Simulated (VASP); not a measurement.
Input of a VASP 6.6.1 run:

INCAR

```
SYSTEM = Mg3CdSe4
ALGO = Normal ; EDIFF = 1E-6
EDIFFG = -0.01 ; ENCUT = 600
GGA = PE ; IBRION = 2
ISIF = 3 ; ISMEAR = 0
LASPH = .True. ; LCHARG = .False.
LREAL = .False. ; LWAVE = .False.
NELM = 80 ; NSW = 100
PREC = Accurate ; SIGMA = 0.02
```

KPOINTS

```
k-points
0
Gamma
  6 6 4
  0 0 0
```

The input POSCAR:

```
Mg3CdSe4
1.0
    4.2840620000      0.0000000000      0.0000000000
    0.0000000000      4.2840620000      0.0000000000
    0.0000000000      0.0000000000     12.0372590000
Mg Cd Se
3 1 4
Direct
    0.0000000000      0.0000000000      0.7546140000
    0.5000000000      0.5000000000      0.0000000000
    0.0000000000      0.0000000000      0.2453860000
    0.5000000000      0.5000000000      0.5000000000
    0.5000000000      0.0000000000      0.1226960000
    0.0000000000      0.5000000000      0.3670790000
    0.5000000000      0.0000000000      0.6329210000
    0.0000000000      0.5000000000      0.8773040000
```

Potentials or basis: VASP PAW PBE potentials, release 64 (Mg, Cd, Se).

Run with:

```bash
$ cat potpaw_PBE.64/Mg/POTCAR potpaw_PBE.64/Cd/POTCAR potpaw_PBE.64/Se/POTCAR > POTCAR
$ mpirun -np 1 vasp_std > vasp.out
```

Q: What does it give for the band gap on the k mesh?

A: 1.87 eV.

Q: What does it give for the space group after relaxing (to 0.1 Å)?

A: P-4m2 (No. 115).

Q: Predict the relaxed volume.

A: 27.60 Å³/atom.

Q: Predict the relaxed cell.

A: a = 4.282 Å, b = 4.282 Å, c = 12.042 Å, α = 90.00°, β = 90.00°, γ = 90.00°.

Forces on the atoms (eV/Å):
```
Mg   0.000  0.000  0.007
Mg   0.000  0.000  0.000
Mg   0.000  0.000 -0.007
Cd   0.000  0.000  0.000
Se   0.000  0.000 -0.006
Se   0.000  0.000  0.003
Se   0.000  0.000 -0.003
Se   0.000  0.000  0.006
```

A k mesh can miss the band edges.

Run time: the PBE cell relaxation behind this (8 atoms in its input) took 12 min of wall time on one MPI rank of AMD EPYC (Zen 3). The host was shared, so the time is rough.
